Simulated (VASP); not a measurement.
# ScAl3 (Pm-3m) in VASP: a series of runs, part 3 of 3

VASP 6.6.1.

## Step 4: Single point, PBEsol

This run uses another cell than the first one, of 16.90 Å³/atom.

Contents of INCAR:

```
SYSTEM = ScAl3
  ALGO = Normal
  EDIFF = 1E-6
  ENCUT = 500
  GGA = PS
  GGA_COMPAT = .False.
  ISIF = 2
  ISMEAR = -1
  LASPH = .True.
  LCHARG = .False.
  LREAL = .False.
  LWAVE = .False.
  NBANDS = 18
  NELM = 120
  PREC = Accurate
  SIGMA = 0.15
```

Contents of KPOINTS:

```
k-points
0
Gamma
  10 10 10
  0 0 0
```

Contents of POSCAR:

```
ScAl3
1.0
    4.0737600876      0.0000000000      0.0000000000
    0.0000000000      4.0737600876      0.0000000000
    0.0000000000      0.0000000000      4.0737600876
Sc Al
1 3
Direct
    0.0000000000      0.0000000000      0.0000000000
    0.5000000000      0.0000000000      0.5000000000
    0.0000000000      0.5000000000      0.5000000000
    0.5000000000      0.5000000000      0.0000000000
```

Potentials or basis: VASP PAW PBE potentials, release 64 (Sc_sv, Al).

On the command line:

```console
> cat potpaw_PBE.64/Sc_sv/POTCAR potpaw_PBE.64/Al/POTCAR > POTCAR
> mpirun -np 1 vasp_std > vasp.out
```

OUTCAR:

```text
SYSTEM = ScAl3
   EDIFF = 1E-6
   ENCUT = 500
   GGA = PS
   ISIF = 2
   ISMEAR = -1
   LASPH = .True.
   LREAL = .False.
   NELM = 120
   PREC = Accurate

 ion  position               nearest neighbor table
   1  0.000  0.000  0.000-   2 2.88   3 2.88   4 2.88   2 2.88   3 2.88   3 2.88   4 2.88   3 2.88
                             2 2.88   4 2.88   2 2.88   4 2.88
   2  0.500  0.000  0.500-   1 2.88   3 2.88   4 2.88   1 2.88   4 2.88   3 2.88   4 2.88   4 2.88
                             1 2.88   3 2.88   1 2.88   3 2.88
   3  0.000  0.500  0.500-   1 2.88   2 2.88   4 2.88   1 2.88   4 2.88   1 2.88   2 2.88   1 2.88
                             2 2.88   4 2.88   4 2.88   2 2.88
   4  0.500  0.500  0.000-   1 2.88   2 2.88   3 2.88   2 2.88   3 2.88   1 2.88   2 2.88   2 2.88
                             1 2.88   3 2.88   3 2.88   1 2.88

  LATTYP: Found a simple cubic cell.
 ALAT       =     4.0737600876

  Lattice vectors:

 A1 = (   4.0737600876,   0.0000000000,   0.0000000000)
 A2 = (   0.0000000000,   4.0737600876,   0.0000000000)
 A3 = (   0.0000000000,   0.0000000000,   4.0737600876)

Analysis of symmetry for initial positions (statically):
=====================================================================
 Subroutine PRICEL returns:
 Original cell was already a primitive cell.

 Routine SETGRP: Setting up the symmetry group for a
 simple cubic supercell.

 Subroutine GETGRP returns: Found 48 space group operations
 (whereof 48 operations were pure point group operations)
 out of a pool of 48 trial point group operations.

The static configuration has the point symmetry O_h .

Analysis of symmetry for dynamics (positions and initial velocities):
=====================================================================
 Subroutine PRICEL returns:
 Original cell was already a primitive cell.

 Routine SETGRP: Setting up the symmetry group for a
 simple cubic supercell.

 Subroutine GETGRP returns: Found 48 space group operations
 (whereof 48 operations were pure point group operations)
 out of a pool of 48 trial point group operations.

The dynamic configuration has the point symmetry O_h .

 Subroutine INISYM returns: Found 48 space group operations
 (whereof 48 operations are pure point group operations),
 and found     1 'primitive' translations

----------------------------------------------------------------------------------------

                                     Primitive cell

  volume of cell :      67.6062

  direct lattice vectors                    reciprocal lattice vectors
     4.073760088  0.000000000  0.000000000     0.245473464  0.000000000  0.000000000
     0.000000000  4.073760088  0.000000000     0.000000000  0.245473464  0.000000000
     0.000000000  0.000000000  4.073760088     0.000000000  0.000000000  0.245473464

  length of vectors
     4.073760088  4.073760088  4.073760088     0.245473464  0.245473464  0.245473464

  position of ions in fractional coordinates (direct lattice)
     0.000000000  0.000000000  0.000000000
     0.500000000  0.000000000  0.500000000
     0.000000000  0.500000000  0.500000000
     0.500000000  0.500000000  0.000000000

  ion indices of the primitive-cell ions
   primitive index   ion index
                 1           1
                 2           2
                 3           3
[... 29 lines left out ...]
            Coordinates               Weight
  0.000000  0.000000  0.000000      1.000000
  0.100000  0.000000  0.000000      6.000000
  0.200000  0.000000  0.000000      6.000000
  0.300000  0.000000  0.000000      6.000000
  0.400000  0.000000  0.000000      6.000000
  0.500000  0.000000  0.000000      3.000000
[... 16 lines left out ...]
  0.200000  0.100000  0.100000     24.000000
  0.300000  0.100000  0.100000     24.000000
 [... further k-points ...]
   k-points           NKPTS =     56   k-points in BZ     NKDIM =     56   number of bands    NBANDS=     18
   number of dos      NEDOS =    301   number of ions     NIONS =      4
   total plane-waves  NPLWV =  27000
   dimension x,y,z NGX =    30 NGY =   30 NGZ =   30
   dimension x,y,z NGXF=    60 NGYF=   60 NGZF=   60
   ions per type =               1   3
   NGX,Y,Z   is equivalent  to a cutoff of  12.24, 12.24, 12.24 a.u.
   NGXF,Y,Z  is equivalent  to a cutoff of  24.49, 24.49, 24.49 a.u.
 SYSTEM =  ScAl3
   PREC   = accura    normal or accurate (medium, high low for compatibility)
   ISTART =      0    job   : 0-new  1-cont  2-samecut
   ICHARG =      2    charge: 1-file 2-atom 10-const
   ISPIN  =      1    spin polarized calculation?
   LNONCOLLINEAR =      F non collinear calculations
   LSORBIT =      F    spin-orbit coupling
   LASPH  =      T    aspherical Exc in radial PAW
   ENCUT  =  500.0 eV  36.75 Ry    6.06 a.u.   7.43  7.43  7.43*2*pi/ulx,y,z
   NELM   =    120;   NELMIN=  2; NELMDL= -5     # of ELM steps
   EDIFF  = 0.1E-05   stopping-criterion for ELM
   LREAL  =      F    real-space projection
   EDIFFG = 0.1E-04   stopping-criterion for IOM
   NSW    =      0    number of steps for IOM
   IBRION =     -1    ionic relax: 0-MD 1-quasi-New 2-CG
   NFREE  =      0    steps in history (QN), initial steepest desc. (CG)
   ISIF   =      2    stress and relaxation
   ISYM   =      2    0-nonsym 1-usesym 2-fastsym
   POTIM  = 0.5000    time-step for ionic-motion
   TEBEG  =    0.0;   TEEND  =   0.0 temperature during run
   PSTRESS=    0.0 pullay stress
   NELECT =      20.0000    total number of electrons
   NUPDOWN=      -1.0000    fix difference up-down
   EMIN   =  10.00;   EMAX   =-10.00  energy-range for DOS
   EFERMI =   0.00;   METHOD = LEGACY
   ISMEAR =    -1;   SIGMA  =   0.15  broadening in eV -4-tet -1-fermi 0-gaus
   EFERMI_NEDOS =   21; number of points for ismear=-14 and -15
   IALGO  =     38    algorithm
   IMIX   =      4    mixing-type and parameters
     AMIX     =   0.40;   BMIX     =  1.00
     AMIX_MAG =   1.60;   BMIX_MAG =  1.00
  volume/ion in A,a.u.               =      16.90       114.06
  Fermi-wavevector in a.u.,A,eV,Ry     =   1.090827  2.061365 16.189633  1.189904
  Thomas-Fermi vector in A             =   2.227060
   LORBIT       =      0    0 simple, 1 ext, 2 COOP (PROOUT), +10 PAW based schemes
   GGA     = PS    functional components
   LHFCALC =     F    Hartree Fock is set to
   AEXX    =    0.0000 exact exchange contribution
   IVDW    =     0    specifies the selected vdW correction
   LEPSILON=     F    determine dielectric tensor
   LRPA    =     F    only Hartree local field effects (RPA)
 non-spin polarized calculation
  energy-cutoff  :      500.00
  volume of cell :       67.61
 maximum number of plane-waves:      1743
 NGX is ok and might be reduce to    30

 number of electron      19.9999997 magnetization

 Free energy of the ion-electron system (eV)
  ---------------------------------------------------
  ext. energy  EPLUGINS =         0.00000000
  ---------------------------------------------------
  free energy    TOTEN  =       -20.81222820 eV

  energy without entropy =      -20.71210333  energy(sigma->0) =      -20.76216577

 E-fermi :   7.2953     XC(G=0): -10.5394

 val. band max:        7.2674193649   @ k =   0.5000   0.1000   0.1000
 cond. band min:       7.3044586312   @ k =   0.3000   0.0000   0.0000
 fundamental gap:      0.0370392663
 Fermi energy:         7.2952673110

 k-point     1 :       0.0000    0.0000    0.0000
  band No.  band energies     occupation
      1     -41.4193      2.00000
      2     -20.2218      2.00000
      3     -20.2218      2.00000
      4     -20.2218      2.00000
      5      -2.7800      2.00000
      6       4.6550      2.00000
[... 481 lines left out ...]
      5      -1.7852      2.00000
      6       1.7419      2.00000
[... 10 lines left out ...]
     17      12.1710      0.00000
     18      12.9575      0.00000

 [... further k-points ...]

------------------------ aborting loop because EDIFF is reached ----------------------------------------

  FORCE on cell =-STRESS in cart. coord.  units (eV):
  Direction    XX          YY          ZZ          XY          YZ          ZX
  --------------------------------------------------------------------------------------
  -------------------------------------------------------------------------------------
  Total        0.0444028      0.0444028      0.0444028      0.0000000      0.0000000      0.0000000
  in kB        1.0522883      1.0522883      1.0522883      0.0000000      0.0000000      0.0000000
  external PRESSURE =       1.0522883 kB  Pullay stress =       0.0000000 kB

 VOLUME and BASIS-vectors are now :
 -----------------------------------------------------------------------------
  energy-cutoff  :      500.00
  volume of cell :       67.61
      direct lattice vectors                 reciprocal lattice vectors
     4.073760088  0.000000000  0.000000000     0.245473464  0.000000000  0.000000000
     0.000000000  4.073760088  0.000000000     0.000000000  0.245473464  0.000000000
     0.000000000  0.000000000  4.073760088     0.000000000  0.000000000  0.245473464

 POSITION                                       TOTAL-FORCE (eV/Angst)
 -----------------------------------------------------------------------------------
      0.00000      0.00000      0.00000         0.000000      0.000000      0.000000
      2.03688      0.00000      2.03688         0.000000      0.000000      0.000000
      0.00000      2.03688      2.03688         0.000000      0.000000      0.000000
      2.03688      2.03688      0.00000         0.000000      0.000000      0.000000
 -----------------------------------------------------------------------------------
    total drift:                                0.000000     -0.000000      0.000000

  FREE ENERGIE OF THE ION-ELECTRON SYSTEM (eV)
  ---------------------------------------------------
  free  energy   TOTEN  =       -20.8122282047 eV

  energy  without entropy=      -20.7121033301  energy(sigma->0) =      -20.76216577
```

It took 50 s on 1 thread of Intel Xeon 8481C, shared host; peak memory 0.2 GiB.

Results:

- Free energy: -20.8122 eV
- Pressure: 0.1 GPa
- Band gap on the k mesh: zero (bands 10 and 11 overlap by 3.90 eV)

Levels at points of the mesh, in eV from the Fermi level:
| k point | band 7 | band 8 | band 9 | band 10 | band 11 | band 12 | band 13 | band 14 |
| --- | --- | --- | --- | --- | --- | --- | --- | --- |
| (0.00, 0.00, 0.00) | -2.64 | -1.81 | -1.81 | -1.81 | 1.22 | 1.30 | 1.30 | 1.30 |
| (0.50, 0.00, 0.00) | -1.73 | -1.73 | -1.51 | 0.94 | 1.02 | 1.02 | 1.35 | 1.64 |
| (0.50, 0.50, 0.00) | -5.63 | -4.39 | -0.55 | -0.55 | 1.21 | 1.38 | 2.08 | 2.52 |
| (0.50, 0.50, 0.50) | -4.81 | -4.51 | -2.96 | -2.96 | -2.96 | 0.94 | 2.63 | 2.63 |

Caveat: the PAW data sets were made with another functional, which shifts forces and pressure a little.

## Step 5: The runs side by side

| cell | smearing | gap on the mesh (eV) | pressure (GPa) |
| --- | --- | --- | --- |
| a = 4.151 Å, 4 atoms | gaussian 0.1 eV | none | -4.7 |
| a = 4.111 Å, 4 atoms | gaussian 0.1 eV | none | -2.5 |
| a = 4.074 Å, 4 atoms | fermi-dirac 0.15 eV | none | 0.1 |

Alike in all rows: task single point; level PBEsol; potentials or basis VASP PAW PBE potentials, release 64 (Sc_sv, Al); no spin polarisation; k mesh 10 × 10 × 10; cutoff (eV) 500.

Caveats: the PAW data sets were made with another functional, which shifts forces and pressure a little; the cell stands under tension (at least some runs).

Absolute energies hang on the potentials; compare differences alone.

The gap in the log of VASP goes by the Fermi energy; the results here count the filled bands.